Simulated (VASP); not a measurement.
# CdSe2 (P4/mmm) in VASP: a series of runs

Runs on CdSe2. Level: PBE. Tasks: single point, relaxation of cell and atoms.

All numbers are computed with VASP 6.6.1; they aren't measurements. Logs are shortened: lines on timing, memory, paths and dates and some standing lists are left out, and cuts for length are marked.

### Step 1. The cell of the first run

Symmetry: P4/mmm, No. 123, tetragonal system. The conventional cell has a = 3.746 Å, b = 3.746 Å, c = 5.398 Å, α = 90.00°, β = 90.00°, γ = 90.00°. Within 4.0 Å of Cd (site symmetry 4/mmm) lie 8 Se at 3.02 Å and 4 Cd at 3.75 Å. Se (site symmetry 4mm) has 2 Se at 2.50 to 2.90 Å and 4 Cd at 3.02 Å within 3.3 Å.

### Step 2. Single point, PBE

File INCAR:

```
  PREC = Accurate
  ENCUT = 520
  EDIFF = 1E-6
  ISMEAR = 0
  SIGMA = 0.1
  LREAL = False
  LASPH = True
  NELM = 100
  ALGO = Normal
  ISIF = 2
  LWAVE = False
  LCHARG = True
  GGA = PE
  LELF = True
  LVHAR = True
  NBANDS = 19
```

File KPOINTS:

```
Automatic mesh
0
Gamma
  12 12 8
```

File POSCAR:

```
CdSe2
1.0
    3.7464121851      0.0000000000      0.0000000000
    0.0000000000      3.7464121851      0.0000000000
    0.0000000000      0.0000000000      5.3975672407
Cd Se
1 2
Direct
    0.0000000000      0.0000000000      0.0000000000
    0.5000000000      0.5000000000      0.2682566814
    0.5000000000      0.5000000000      0.7317433186
```

Potentials or basis: VASP PAW PBE potentials, release 64 (Cd, Se).

Run with:

```
$ cat potpaw_PBE.64/Cd/POTCAR potpaw_PBE.64/Se/POTCAR > POTCAR
$ mpirun -np 1 vasp_std > vasp.out
```

OUTCAR:

```text
PREC = Accurate
   ENCUT = 520
   EDIFF = 1E-6
   ISMEAR = 0
   LREAL = False
   LASPH = True
   NELM = 100
   ISIF = 2
   GGA = PE

 ion  position               nearest neighbor table
   1  0.000  0.000  0.000-   2 3.02   3 3.02   2 3.02   3 3.02   2 3.02   3 3.02   2 3.02   3 3.02

   2  0.500  0.500  0.268-   3 2.50   1 3.02   1 3.02   1 3.02   1 3.02
   3  0.500  0.500  0.732-   2 2.50   1 3.02   1 3.02   1 3.02   1 3.02

  LATTYP: Found a simple tetragonal cell.
 ALAT       =     3.7464121851
 C/A-ratio  =     1.4407296832

  Lattice vectors:

 A1 = (   3.7464121851,   0.0000000000,   0.0000000000)
 A2 = (   0.0000000000,   3.7464121851,   0.0000000000)
 A3 = (   0.0000000000,   0.0000000000,   5.3975672407)

Analysis of symmetry for initial positions (statically):
=====================================================================
 Subroutine PRICEL returns:
 Original cell was already a primitive cell.

 Routine SETGRP: Setting up the symmetry group for a
 simple tetragonal supercell.

 Subroutine GETGRP returns: Found 16 space group operations
 (whereof 16 operations were pure point group operations)
 out of a pool of 16 trial point group operations.

The static configuration has the point symmetry D_4h.

Analysis of symmetry for dynamics (positions and initial velocities):
=====================================================================
 Subroutine PRICEL returns:
 Original cell was already a primitive cell.

 Routine SETGRP: Setting up the symmetry group for a
 simple tetragonal supercell.

 Subroutine GETGRP returns: Found 16 space group operations
 (whereof 16 operations were pure point group operations)
 out of a pool of 16 trial point group operations.

The dynamic configuration has the point symmetry D_4h.

 Subroutine INISYM returns: Found 16 space group operations
 (whereof 16 operations are pure point group operations),
 and found     1 'primitive' translations

----------------------------------------------------------------------------------------

                                     Primitive cell

  volume of cell :      75.7581

  direct lattice vectors                    reciprocal lattice vectors
     3.746412185  0.000000000  0.000000000     0.266922045  0.000000000  0.000000000
     0.000000000  3.746412185  0.000000000     0.000000000  0.266922045  0.000000000
     0.000000000  0.000000000  5.397567241     0.000000000  0.000000000  0.185268651

  length of vectors
     3.746412185  3.746412185  5.397567241     0.266922045  0.266922045  0.185268651

  position of ions in fractional coordinates (direct lattice)
     0.000000000  0.000000000  0.000000000
     0.500000000  0.500000000  0.268256681
     0.500000000  0.500000000  0.731743319

  ion indices of the primitive-cell ions
   primitive index   ion index
                 1           1
                 2           2
                 3           3

----------------------------------------------------------------------------------------

 KPOINTS: Automatic mesh

Automatic generation of k-mesh.
 Grid dimensions read from file:
 generate k-points for:   12   12    8

 Generating k-lattice:

  Cartesian coordinates                     Fractional coordinates (reciprocal lattice)
     0.022243504  0.000000000  0.000000000     0.083333333  0.000000000  0.000000000
     0.000000000  0.022243504  0.000000000     0.000000000  0.083333333  0.000000000
     0.000000000  0.000000000  0.023158581     0.000000000  0.000000000  0.125000000

  Length of vectors
     0.022243504  0.022243504  0.023158581

  Shift w.r.t. Gamma in fractional coordinates (k-lattice)
     0.000000000  0.000000000  0.000000000

 Subroutine IBZKPT returns following result:
 ===========================================

 Found    140 irreducible k-points:

 Following reciprocal coordinates:
            Coordinates               Weight
  0.000000  0.000000  0.000000      1.000000
  0.083333  0.000000  0.000000      4.000000
  0.166667  0.000000  0.000000      4.000000
  0.250000  0.000000  0.000000      4.000000
  0.333333  0.000000  0.000000      4.000000
  0.416667  0.000000  0.000000      4.000000
[... 16 lines left out ...]
  0.333333  0.333333  0.000000      4.000000
  0.416667  0.333333  0.000000      8.000000
 [... further k-points ...]
   k-points           NKPTS =    140   k-points in BZ     NKDIM =    140   number of bands    NBANDS=     19
   number of dos      NEDOS =    301   number of ions     NIONS =      3
   total plane-waves  NPLWV =  31360
   dimension x,y,z NGX =    28 NGY =   28 NGZ =   40
   dimension x,y,z NGXF=    56 NGYF=   56 NGZF=   80
   ions per type =               1   2
   NGX,Y,Z   is equivalent  to a cutoff of  12.42, 12.42, 12.32 a.u.
   NGXF,Y,Z  is equivalent  to a cutoff of  24.85, 24.85, 24.64 a.u.
 SYSTEM =  unknown system
   PREC   = accura    normal or accurate (medium, high low for compatibility)
   ISTART =      0    job   : 0-new  1-cont  2-samecut
   ICHARG =      2    charge: 1-file 2-atom 10-const
   ISPIN  =      1    spin polarized calculation?
   LNONCOLLINEAR =      F non collinear calculations
   LSORBIT =      F    spin-orbit coupling
   LASPH  =      T    aspherical Exc in radial PAW
   ENCUT  =  520.0 eV  38.22 Ry    6.18 a.u.   6.97  6.97 10.04*2*pi/ulx,y,z
   NELM   =    100;   NELMIN=  2; NELMDL= -5     # of ELM steps
   EDIFF  = 0.1E-05   stopping-criterion for ELM
   LREAL  =      F    real-space projection
   EDIFFG = 0.1E-04   stopping-criterion for IOM
   NSW    =      0    number of steps for IOM
   IBRION =     -1    ionic relax: 0-MD 1-quasi-New 2-CG
   NFREE  =      0    steps in history (QN), initial steepest desc. (CG)
   ISIF   =      2    stress and relaxation
   ISYM   =      2    0-nonsym 1-usesym 2-fastsym
   POTIM  = 0.5000    time-step for ionic-motion
   TEBEG  =    0.0;   TEEND  =   0.0 temperature during run
   PSTRESS=    0.0 pullay stress
   NELECT =      24.0000    total number of electrons
   NUPDOWN=      -1.0000    fix difference up-down
   EMIN   =  10.00;   EMAX   =-10.00  energy-range for DOS
   EFERMI =   0.00;   METHOD = LEGACY
   ISMEAR =     0;   SIGMA  =   0.10  broadening in eV -4-tet -1-fermi 0-gaus
   EFERMI_NEDOS =   21; number of points for ismear=-14 and -15
   IALGO  =     38    algorithm
   IMIX   =      4    mixing-type and parameters
     AMIX     =   0.40;   BMIX     =  1.00
     AMIX_MAG =   1.60;   BMIX_MAG =  1.00
  volume/ion in A,a.u.               =      25.25       170.41
  Fermi-wavevector in a.u.,A,eV,Ry     =   1.116012  2.108957 16.945821  1.245483
  Thomas-Fermi vector in A             =   2.252622
   LORBIT       =      0    0 simple, 1 ext, 2 COOP (PROOUT), +10 PAW based schemes
   GGA     = PE    functional components
   LHFCALC =     F    Hartree Fock is set to
   AEXX    =    0.0000 exact exchange contribution
   IVDW    =     0    specifies the selected vdW correction
   LEPSILON=     F    determine dielectric tensor
   LRPA    =     F    only Hartree local field effects (RPA)
 non-spin polarized calculation
 Gauss-broadening in eV      SIGMA  =   0.10
  energy-cutoff  :      520.00
  volume of cell :       75.76
 maximum number of plane-waves:      2064
 NGX is ok and might be reduce to    28
   NGX = 13   NGY = 13   NGZ = 21

 number of electron      23.9999989 magnetization

 Free energy of the ion-electron system (eV)
  ---------------------------------------------------
  ext. energy  EPLUGINS =         0.00000000
  ---------------------------------------------------
  free energy    TOTEN  =        -7.89193024 eV

  energy without entropy =       -7.88414756  energy(sigma->0) =       -7.88803890

 E-fermi :   2.7103     XC(G=0):  -9.5091

 val. band max:        2.7059697559   @ k =   0.1667   0.0000   0.2500
 cond. band min:       2.7102904247   @ k =   0.3333   0.1667   0.0000
 fundamental gap:      0.0043206687
 Fermi energy:         2.7102598521

 k-point     1 :       0.0000    0.0000    0.0000
  band No.  band energies     occupation
      1     -11.8576      2.00000
      2      -8.7540      2.00000
      3      -5.9101      2.00000
      4      -5.8903      2.00000
      5      -5.6725      2.00000
      6      -5.6725      2.00000
[... 11 lines left out ...]
     18       9.7386      0.00000
     19       9.7386      0.00000

 k-point     2 :       0.0833    0.0000    0.0000
  band No.  band energies     occupation
      1     -11.8298      2.00000
      2      -8.7429      2.00000
      3      -5.8977      2.00000
      4      -5.8765      2.00000
      5      -5.6693      2.00000
      6      -5.6576      2.00000
[... 11 lines left out ...]
     18       9.7553      0.00000
     19      10.3613      0.00000

 k-point     3 :       0.1667    0.0000    0.0000
  band No.  band energies     occupation
      1     -11.7519      2.00000
      2      -8.7127      2.00000
      3      -5.8835      2.00000
      4      -5.8196      2.00000
      5      -5.6954      2.00000
      6      -5.6604      2.00000
[... 11 lines left out ...]
     18       9.7619      0.00000
     19      10.8465      0.00000

 k-point     4 :       0.2500    0.0000    0.0000
  band No.  band energies     occupation
      1     -11.6401      2.00000
      2      -8.6718      2.00000
      3      -5.8714      2.00000
      4      -5.7454      2.00000
      5      -5.7377      2.00000
      6      -5.6483      2.00000
[... 11 lines left out ...]
     18       9.8307      0.00000
     19      11.1905      0.00000

 k-point     5 :       0.3333    0.0000    0.0000
  band No.  band energies     occupation
      1     -11.5215      2.00000
      2      -8.6313      2.00000
      3      -5.8640      2.00000
      4      -5.7940      2.00000
      5      -5.6571      2.00000
      6      -5.6361      2.00000
[... 11 lines left out ...]
     18      10.0104      0.00000
     19      11.5143      0.00000

 k-point     6 :       0.4167    0.0000    0.0000
  band No.  band energies     occupation
      1     -11.4297      2.00000
      2      -8.6020      2.00000
      3      -5.8626      2.00000
      4      -5.8286      2.00000
      5      -5.6271      2.00000
      6      -5.6002      2.00000
[... 11 lines left out ...]
     18      10.7483      0.00000
     19      11.6688      0.00000

 k-point     7 :       0.5000    0.0000    0.0000
  band No.  band energies     occupation
      1     -11.3949      2.00000
      2      -8.5914      2.00000
      3      -5.8632      2.00000
      4      -5.8411      2.00000
      5      -5.6238      2.00000
      6      -5.5801      2.00000
[... 11 lines left out ...]
     18      11.2096      0.00000
     19      11.7135      0.00000

 k-point     8 :       0.0833    0.0833    0.0000
  band No.  band energies     occupation
      1     -11.8026      2.00000
      2      -8.7306      2.00000
      3      -5.8778      2.00000
      4      -5.8705      2.00000
      5      -5.6831      2.00000
      6      -5.6714      2.00000
[... 256 lines left out ...]
 k-point    20 :       0.3333    0.2500    0.0000
  band No.  band energies     occupation
      1     -11.3709      2.00000
      2      -8.4338      2.00000
      3      -5.8636      2.00000
      4      -5.7626      2.00000
      5      -5.6963      2.00000
      6      -5.6294      2.00000
[... 11 lines left out ...]
     18      10.0766      0.00000
     19      12.0136      0.00000

 k-point    21 :       0.4167    0.2500    0.0000
  band No.  band energies     occupation
      1     -11.2994      2.00000
      2      -8.3716      2.00000
      3      -5.8752      2.00000
      4      -5.7490      2.00000
      5      -5.6883      2.00000
      6      -5.5788      2.00000
[... 11 lines left out ...]
     18      10.6567      0.00000
     19      12.2518      0.00000

 k-point    22 :       0.5000    0.2500    0.0000
  band No.  band energies     occupation
      1     -11.2726      2.00000
      2      -8.3484      2.00000
      3      -5.8777      2.00000
      4      -5.7363      2.00000
      5      -5.6858      2.00000
      6      -5.5675      2.00000
[... 11 lines left out ...]
     18      10.9351      0.00000
     19      12.0211      0.00000

 k-point    23 :       0.3333    0.3333    0.0000
  band No.  band energies     occupation
      1     -11.2915      2.00000
      2      -8.3247      2.00000
      3      -5.8779      2.00000
      4      -5.7963      2.00000
      5      -5.6239      2.00000
      6      -5.6117      2.00000
[... 11 lines left out ...]
     18      11.0424      0.00000
     19      12.6537      0.00000

 k-point    24 :       0.4167    0.3333    0.0000
  band No.  band energies     occupation
      1     -11.2315      2.00000
      2      -8.2394      2.00000
      3      -5.8796      2.00000
      4      -5.8004      2.00000
      5      -5.6513      2.00000
      6      -5.6150      2.00000
[... 11 lines left out ...]
     18      11.2865      0.00000
     19      12.3839      0.00000

 [... further k-points ...]
[... 5 lines left out ...]
  --------------------------------------------------------------------------------------
  -------------------------------------------------------------------------------------
  Total        0.0971120      0.0971120      0.0718864      0.0000000     -0.0000000      0.0000000
  in kB        2.0537821      2.0537821      1.5202949      0.0000000     -0.0000000      0.0000000
  external PRESSURE =       1.8759530 kB  Pullay stress =       0.0000000 kB

 VOLUME and BASIS-vectors are now :
 -----------------------------------------------------------------------------
  energy-cutoff  :      520.00
  volume of cell :       75.76
      direct lattice vectors                 reciprocal lattice vectors
     3.746412185  0.000000000  0.000000000     0.266922045  0.000000000  0.000000000
     0.000000000  3.746412185  0.000000000     0.000000000  0.266922045  0.000000000
     0.000000000  0.000000000  5.397567241     0.000000000  0.000000000  0.185268651

 POSITION                                       TOTAL-FORCE (eV/Angst)
 -----------------------------------------------------------------------------------
      0.00000      0.00000      0.00000         0.000000     -0.000000     -0.000000
      1.87321      1.87321      1.44793        -0.000000      0.000000      0.014209
      1.87321      1.87321      3.94963         0.000000      0.000000     -0.014209
 -----------------------------------------------------------------------------------
    total drift:                               -0.000000      0.000000      0.000000

  FREE ENERGIE OF THE ION-ELECTRON SYSTEM (eV)
  ---------------------------------------------------
  free  energy   TOTEN  =        -7.8919302405 eV

  energy  without entropy=       -7.8841475553  energy(sigma->0) =       -7.88803890
```

Run time: 57 s. Hardware: 1 thread of AMD EPYC 9R45 (Zen 5), shared host; peak memory 0.29 GiB.

Results:

- Free energy: -7.8919 eV
- Pressure: 0.2 GPa
- Largest force: 0.014 eV/Å
- Band gap on the k mesh: zero (band 12 reaches 3.30 eV, above the bottom of band 13 at 1.61 eV)

Forces in eV/Å, atoms in the order of the input:
```
Cd   0.000  0.000  0.000
Se   0.000  0.000  0.014
Se   0.000  0.000 -0.014
```

### Step 3. Relaxation of cell and atoms, PBE

This run uses another cell than the first one, of 25.10 Å³/atom, 0.994 times its volume.

File INCAR:

```
ALGO     = Normal         # electronic algorithm
EDIFF    = 1E-6           # SCF threshold, eV
EDIFFG   = -0.01          # ionic threshold
ENCUT    = 600            # plane-wave cutoff, eV
GGA      = PE             # functional
IBRION   = 2              # ionic algorithm
ISIF     = 3              # what is computed and relaxed
ISMEAR   = 0              # smearing method
LASPH    = True           # aspherical terms in the spheres
LCHARG   = False          # write CHGCAR
LREAL    = False          # projectors in reciprocal space
LWAVE    = False          # write WAVECAR
NELM     = 100            # most SCF steps
NSW      = 100            # ionic steps
PREC     = Accurate       # precision mode
SIGMA    = 0.1            # smearing width, eV
```

File KPOINTS:

```
k-points
0
Gamma
  12 12 8
```

File POSCAR:

```
CdSe2
1.0
    3.7073032773      0.0000000000      0.0000000000
    0.0000000000      3.7073032773      0.0000000000
    0.0000000000      0.0000000000      5.4784697253
Cd Se
1 2
Direct
    0.0000000000      0.0000000000      0.0000000000
    0.5000000000      0.5000000000      0.2641746133
    0.5000000000      0.5000000000      0.7358253867
```

Potentials or basis: VASP PAW PBE potentials, release 64 (Cd, Se).

Run with:

```
$ cat potpaw_PBE.64/Cd/POTCAR potpaw_PBE.64/Se/POTCAR > POTCAR
$ mpirun -np 1 vasp_std > vasp.out
```

Run time: 3.8 min. Hardware: 1 thread of AMD EPYC 9R45 (Zen 5), shared host; peak memory 0.34 GiB.

The run converged. Its results:

- Free energy: -7.8917 eV
- Relaxed volume: 25.33 Å³/atom
- Relaxed cell: a = 3.752 Å, b = 3.752 Å, c = 5.400 Å, α = 90.00°, β = 90.00°, γ = 90.00°
- Space group after relaxing (to 0.05 Å): P4/mmm (No. 123)
- Energy gained by relaxing: 5.3 meV/atom
- Ionic steps: 6
- Pressure after relaxing: 0.0 GPa
- Band gap on the k mesh: zero (band 12 reaches 3.27 eV, above the bottom of band 13 at 1.60 eV)

Step by step:
```tsv
step	energy change (eV)	largest force (eV/Å)	pressure (GPa)	volume (Å³)
1	0.0000	0.2700	0.16	75.30
2	-0.0125	0.1343	0.12	75.56
3	-0.0159	0.0100	0.18	75.78
4	-0.0159	0.0002	0.17	75.77
5	-0.0160	0.0024	-0.07	76.11
6	-0.0160	0.0018	0.01	76.00
```

Final structure:
```
CELL_PARAMETERS angstrom
3.75152 0.00000 0.00000
0.00000 3.75152 0.00000
0.00000 0.00000 5.39971
ATOMIC_POSITIONS crystal
Cd 0.00000 0.00000 0.00000
Se 0.50000 0.50000 0.26848
Se 0.50000 0.50000 0.73152
```

Levels at points of the mesh, in eV from the Fermi level:
| k point | band 8 | band 9 | band 10 | band 11 | band 12 | band 13 | band 14 | band 15 | band 16 |
| --- | --- | --- | --- | --- | --- | --- | --- | --- | --- |
| (0.00, 0.00, 0.00) | -6.30 | -2.23 | -2.23 | -0.12 | 0.53 | 0.53 | 3.90 | 4.97 | 5.60 |
| (0.50, 0.00, 0.00) | -5.83 | -5.77 | -2.41 | -1.33 | 0.58 | 1.49 | 3.77 | 4.40 | 6.08 |
| (0.50, 0.50, 0.00) | -4.76 | -4.60 | -4.60 | -1.06 | -1.06 | -1.05 | 3.51 | 3.51 | 4.15 |
| (0.00, 0.00, 0.50) | -2.61 | -2.17 | -1.19 | -1.19 | -1.08 | -1.08 | 1.09 | 2.89 | 6.63 |
| (0.50, 0.00, 0.50) | -5.06 | -4.11 | -2.05 | -0.97 | -0.95 | -0.10 | 3.84 | 4.38 | 6.51 |
| (0.50, 0.50, 0.50) | -3.67 | -3.67 | -2.87 | -2.87 | -1.94 | -0.74 | -0.05 | 2.52 | 6.49 |
